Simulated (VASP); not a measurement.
# SrCaF4 (P1) in VASP: single point with PBEsol

Aim: the single point of SrCaF4 with PBEsol.

All numbers are computed with VASP 6.6.1; they aren't measurements. Logs are shortened: lines on timing, memory, paths and dates and some standing lists are left out, and cuts for length are marked.

**1. The cell of the first run**

The typed cell holds 6 atoms: a = 3.833 Å, b = 3.833 Å, c = 5.717 Å, α = 90.00°, β = 90.00°, γ = 90.00°.

**2. Single point, PBEsol**

Contents of INCAR:

```
SYSTEM = SrCaF4
PREC     = Accurate       ! precision mode
ENCUT    = 520            ! plane-wave cutoff, eV
EDIFF    = 1E-6           ! SCF threshold, eV
ISMEAR   = -1             ! smearing method
SIGMA    = 0.05           ! smearing width, eV
LREAL    = .False.        ! projectors in reciprocal space
LASPH    = .True.         ! aspherical terms in the spheres
NELM     = 120            ! most SCF steps
ALGO     = Normal         ! electronic algorithm
ISIF     = 2              ! what is computed and relaxed
LWAVE    = .False.        ! write WAVECAR
LCHARG   = .False.        ! write CHGCAR
GGA      = PS             ! functional
NBANDS   = 33             ! bands
GGA_COMPAT= .False.
```

Contents of KPOINTS:

```
Automatic mesh
0
Gamma
  4 4 2
  0 0 0
```

Contents of POSCAR:

```
SrCaF4
1.0
    2.7106690000      2.7106690000      0.0000000000
   -2.7106690000      2.7106690000      0.0000000000
    0.0000000000      0.0000000000      5.7167560000
F Ca Sr
4 1 1
Direct
    0.0056860000      0.4981560000      0.2342300000
    0.4945270000      0.0013190000      0.7276090000
    0.5014650000      0.9980010000      0.2430030000
    0.0053350000      0.5029980000      0.7284970000
    0.0002810000      0.9956710000      0.0011020000
    0.5014800000      0.5030410000      0.4677570000
```

Potentials or basis: VASP PAW PBE potentials, release 64 (F, Ca_sv, Sr_sv).

Command:

```
> cat potpaw_PBE.64/F/POTCAR potpaw_PBE.64/Ca_sv/POTCAR potpaw_PBE.64/Sr_sv/POTCAR > POTCAR
> mpirun -np 1 vasp_std > vasp.out
```

OUTCAR:

```text
SYSTEM = SrCaF4
   PREC = Accurate
   ENCUT = 520
   EDIFF = 1E-6
   ISMEAR = -1
   LREAL = .False.
   LASPH = .True.
   NELM = 120
   ISIF = 2
   GGA = PS

 ion  position               nearest neighbor table
   1  0.006  0.498  0.234-   6 2.32   5 2.33   5 2.34   6 2.35
   2  0.495  0.001  0.728-   6 2.42   6 2.43   5 2.46   5 2.49
   3  0.501  0.998  0.243-   6 2.29   6 2.32   5 2.36   5 2.37
   4  0.005  0.503  0.728-   6 2.42   6 2.44   5 2.45   5 2.49
   5  0.000  0.996  0.001-   1 2.33   1 2.34   3 2.36   3 2.37   4 2.45   2 2.46   2 2.49   4 2.49
                             6 3.79   6 3.79   6 3.82   6 3.82   6 4.06   6 4.07   6 4.09   6 4.10
   6  0.501  0.503  0.468-   3 2.29   1 2.32   3 2.32   1 2.35   4 2.42   2 2.42   2 2.43   4 2.44
                             5 3.79   5 3.79   5 3.82   5 3.82   5 4.06   5 4.07   5 4.09   5 4.10

  LATTYP: Found a simple tetragonal cell.
 ALAT       =     3.8334648629
 C/A-ratio  =     1.4912764834

  Lattice vectors:

 A1 = (   2.7106690000,   2.7106690000,   0.0000000000)
 A2 = (  -2.7106690000,   2.7106690000,   0.0000000000)
 A3 = (   0.0000000000,   0.0000000000,   5.7167560000)

Analysis of symmetry for initial positions (statically):
=====================================================================
 Subroutine PRICEL returns:
 Original cell was already a primitive cell.

 Routine SETGRP: Setting up the symmetry group for a
 simple tetragonal supercell.

 Subroutine GETGRP returns: Found  1 space group operations
 (whereof  1 operations were pure point group operations)
 out of a pool of 16 trial point group operations.

The static configuration has the point symmetry C_1 .

Analysis of symmetry for dynamics (positions and initial velocities):
=====================================================================
 Subroutine PRICEL returns:
 Original cell was already a primitive cell.

 Routine SETGRP: Setting up the symmetry group for a
 simple tetragonal supercell.

 Subroutine GETGRP returns: Found  1 space group operations
 (whereof  1 operations were pure point group operations)
 out of a pool of 16 trial point group operations.

The dynamic configuration has the point symmetry C_1 .

 Subroutine INISYM returns: Found  1 space group operations
 (whereof  1 operations are pure point group operations),
 and found     1 'primitive' translations

[... 96 lines left out ...]
   NELM   =    120;   NELMIN=  2; NELMDL= -5     # of ELM steps
   EDIFF  = 0.1E-05   stopping-criterion for ELM
   LREAL  =      F    real-space projection
   EDIFFG = 0.1E-04   stopping-criterion for IOM
   NSW    =      0    number of steps for IOM
   IBRION =     -1    ionic relax: 0-MD 1-quasi-New 2-CG
   NFREE  =      0    steps in history (QN), initial steepest desc. (CG)
   ISIF   =      2    stress and relaxation
   ISYM   =      2    0-nonsym 1-usesym 2-fastsym
   POTIM  = 0.5000    time-step for ionic-motion
   TEBEG  =    0.0;   TEEND  =   0.0 temperature during run
   PSTRESS=    0.0 pullay stress
   NELECT =      48.0000    total number of electrons
   NUPDOWN=      -1.0000    fix difference up-down
   EMIN   =  10.00;   EMAX   =-10.00  energy-range for DOS
   EFERMI =   0.00;   METHOD = LEGACY
   ISMEAR =    -1;   SIGMA  =   0.05  broadening in eV -4-tet -1-fermi 0-gaus
   EFERMI_NEDOS =   21; number of points for ismear=-14 and -15
   IALGO  =     38    algorithm
   IMIX   =      4    mixing-type and parameters
     AMIX     =   0.40;   BMIX     =  1.00
     AMIX_MAG =   1.60;   BMIX_MAG =  1.00
  volume/ion in A,a.u.               =      14.00        94.49
  Fermi-wavevector in a.u.,A,eV,Ry     =   1.358452  2.567102 25.108088  1.845392
  Thomas-Fermi vector in A             =   2.485284
   LORBIT       =      0    0 simple, 1 ext, 2 COOP (PROOUT), +10 PAW based schemes
   GGA     = PS    functional components
   LHFCALC =     F    Hartree Fock is set to
   AEXX    =    0.0000 exact exchange contribution
   IVDW    =     0    specifies the selected vdW correction
   LEPSILON=     F    determine dielectric tensor
   LRPA    =     F    only Hartree local field effects (RPA)
 non-spin polarized calculation
  energy-cutoff  :      520.00
  volume of cell :       84.01
 maximum number of plane-waves:      2278
 NGX is ok and might be reduce to    30
   NGX = 15   NGY = 15   NGZ = 21

 number of electron      48.0000013 magnetization

 Free energy of the ion-electron system (eV)
  ---------------------------------------------------
  ext. energy  EPLUGINS =         0.00000000
  ---------------------------------------------------
  free energy    TOTEN  =       -34.92464116 eV

  energy without entropy =      -34.92464116  energy(sigma->0) =      -34.92464116

 E-fermi :   0.5016     XC(G=0):  -9.9432

 val. band max:       -0.5703802872   @ k =   0.5000   0.5000   0.0000
 cond. band min:       5.8786243975   @ k =   0.0000   0.0000   0.0000
 fundamental gap:      6.4490046847
 Fermi energy:         0.5015860085

 k-point     1 :       0.0000    0.0000    0.0000
  band No.  band energies     occupation
      1     -37.3667      2.00000
      2     -30.5205      2.00000
      3     -21.6917      2.00000
      4     -20.9853      2.00000
      5     -20.4573      2.00000
      6     -19.7285      2.00000
[... 709 lines left out ...]
     32      10.4258      0.00000
     33      10.5200      0.00000

------------------------ aborting loop because EDIFF is reached ----------------------------------------

  FORCE on cell =-STRESS in cart. coord.  units (eV):
  Direction    XX          YY          ZZ          XY          YZ          ZX
  --------------------------------------------------------------------------------------
  -------------------------------------------------------------------------------------
  Total        4.1857239      4.1952555      0.7799268     -0.3370069     -0.0967750      0.1487852
  in kB       79.8267648     80.0085446     14.8741370     -6.4271247     -1.8456160      2.8375112
  external PRESSURE =      58.2364822 kB  Pullay stress =       0.0000000 kB

 VOLUME and BASIS-vectors are now :
 -----------------------------------------------------------------------------
  energy-cutoff  :      520.00
  volume of cell :       84.01
      direct lattice vectors                 reciprocal lattice vectors
     2.710669000  2.710669000  0.000000000     0.184456309  0.184456309  0.000000000
    -2.710669000  2.710669000  0.000000000    -0.184456309  0.184456309  0.000000000
     0.000000000  0.000000000  5.716756000     0.000000000  0.000000000  0.174924380

 POSITION                                       TOTAL-FORCE (eV/Angst)
 -----------------------------------------------------------------------------------
     -1.33492      1.36575      1.33904        -0.088297     -0.116652     -1.093551
      1.33692      1.34407      4.15956         0.064867      0.089169      0.986965
     -1.34594      4.06456      1.38919        -0.076252      0.118063     -1.383474
     -1.34900      1.37792      4.16464        -0.096554     -0.124251      0.866695
     -2.69817      2.69970      0.00630        -0.018803      0.062656     -1.321529
     -0.00423      2.72292      2.67405         0.215039     -0.028986      1.944894
 -----------------------------------------------------------------------------------
    total drift:                               -0.000301     -0.000922      0.000001

  FREE ENERGIE OF THE ION-ELECTRON SYSTEM (eV)
  ---------------------------------------------------
  free  energy   TOTEN  =       -34.9246411639 eV

  energy  without entropy=      -34.9246411638  energy(sigma->0) =      -34.92464116
```

It took 59 s on 1 thread of Intel Xeon 8481C, shared host; peak memory 0.23 GiB.

Results:

* Free energy: -34.9246 eV
* Pressure: 5.8 GPa
* Largest force: 1.957 eV/Å
* Band gap on the k mesh: 6.45 eV (least direct gap 6.64 eV)

Forces in eV/Å, atoms in the order of the input:
```
F   -0.088 -0.117 -1.094
F    0.065  0.089  0.987
F   -0.076  0.118 -1.383
F   -0.097 -0.124  0.867
Ca  -0.019  0.063 -1.322
Sr   0.215 -0.029  1.945
```

Stress tensor (GPa, compression positive):
```
 7.98 -0.64  0.28
-0.64  8.00 -0.18
 0.28 -0.18  1.49
```

Caveat: the k points lie up to 0.55 Å⁻¹ apart; the PAW data sets were made with another functional, which shifts forces and pressure a little. A k mesh can miss the band edges.
